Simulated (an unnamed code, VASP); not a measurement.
One calculation of ZrO2, two programs

Contents of POSCAR:

```
ZrO2
1.0
    3.5650182537      0.0000000000      0.0000000000
    0.0000000000      3.5650182537      0.0000000000
    0.0000000000      0.0000000000      5.1748882163
Zr O
2 4
Direct
    0.0000000000      0.0000000000      0.0000000000
    0.5000000000      0.5000000000      0.5000000000
    0.0000000000      0.5000000000      0.2971775721
    0.0000000000      0.5000000000      0.7971775721
    0.5000000000      0.0000000000      0.7028224279
    0.5000000000      0.0000000000      0.2028224279
```

INCAR.step1

```
PREC = Accurate
ENCUT = 660
ISMEAR = 0
SIGMA = 0.01
LREAL = F
LASPH = T
NELM = 200
LNONCOLLINEAR = T
MAGMOM = 0 0 0 0 0 0 0 0 0 0 0 0 0 0 0 0 0 0
LSORBIT = T
GGA_COMPAT = F
LMAXMIX = 4
NBANDS = 64
GGA = PE
ALGO = Normal
EDIFF = 1E-5
LWAVE = T
LCHARG = F
KPAR = 4
```

File INCAR.step2:

```
PREC = Accurate
ENCUT = 660
EDIFF = 1E-6
ISMEAR = 0
SIGMA = 0.01
LREAL = F
LASPH = T
NELM = 200
ALGO = Normal
ISIF = 2
LWAVE = F
LCHARG = F
LNONCOLLINEAR = T
MAGMOM = 0 0 0 0 0 0 0 0 0 0 0 0 0 0 0 0 0 0
LORBIT = 11
LSORBIT = T
GGA_COMPAT = F
LORBMOM = T
LMAXMIX = 4
METAGGA = R2SCAN
LMIXTAU = T
NBANDS = 64
ISTART = 1
KPAR = 4
```

The input KPOINTS:

```
Automatic mesh
0
Gamma
  8 8 6
```

Input for the unnamed code:

```yaml
crystal:
  lattice:
    - [3.5650182537, 0.0, 0.0]
    - [0.0, 3.5650182537, 0.0]
    - [0.0, 0.0, 5.1748882163]
  atoms:
    - { symbol: Zr, position: [0.0, 0.0, 0.0] }
    - { symbol: Zr, position: [0.5, 0.5, 0.5] }
    - { symbol: O, position: [0.0, 0.5, 0.2971775721] }
    - { symbol: O, position: [0.0, 0.5, 0.7971775721] }
    - { symbol: O, position: [0.5, 0.0, 0.7028224279] }
    - { symbol: O, position: [0.5, 0.0, 0.2028224279] }
kpoints:
  mp_grid: { grid: [8, 8, 6] }
  band_path:
    path:
      - [0.0, 0.0, 0.0]
      - [0.0, 0.5, 0.0]
      - [0.5, 0.5, 0.0]
      - [0.0, 0.0, 0.5]
      - [0.0, 0.5, 0.5]
      - [0.5, 0.5, 0.5]
      - [-0.5, -0.5, 0.489583]
    npoints: 1
hamiltonian:
  xc: r2scan
scf:
  occupations: { method: fixed }
  n_extra_bands: 10
magnetization:
  noncollinear: true
  spin_orbit: true
output:
  forces: true
  stress: true
  eigenvalues: true
  write_density: true
  write_potential: true
  elf: true
  volumetric_format: npy
```

Change from the starting cell: hydrostatic strain -1.0%.

Alike in both runs: task single point; functional r2SCAN; k mesh 8 × 8 × 6; non-collinear spin, spin-orbit coupling.

```csv
,VASP,unnamed code
version,VASP 6.6.1,unnamed code
potentials or method,"VASP PAW PBE potentials, release 64 (Zr_sv, O)","plane waves, PAW"
plane-wave cutoff (eV),660,500
occupations,"gaussian, width 0.01 eV",fixed
valence electrons in the cell,48,48
```

The unnamed code gave:

* pressure (GPa): 6.4
* traceless stress, the component that is largest in VASP (GPa): -1.62
* rms of the force components (eV/Å): 0.000

Problem. Estimate VASP's values.

Solution. Pressure (GPa): 6.5; traceless stress, the component that is largest in VASP (GPa): -1.69; rms of the force components (eV/Å): 0.012.

VASP's potentials were made for PBE, not for r2SCAN. Atom by atom the forces differ by 0.012 eV/Å (rms over components).

Run times:

|  | unnamed code | VASP |
| --- | --- | --- |
| wall time | 14 s | not given |
| run on | 2 threads | 4 cores (one MPI rank each) |
| processor | AMD EPYC 7R13 (Zen 3) | virtual AMD Turin |
| GPUs | 1 NVIDIA H100 GPU | none |
| launch command | not recorded | `mpirun -np 4 vasp_ncl > vasp.out` |

Each run was timed once on a host shared with other jobs, which can slow it. A time includes anything else that the run computed. The unnamed code was a development build.
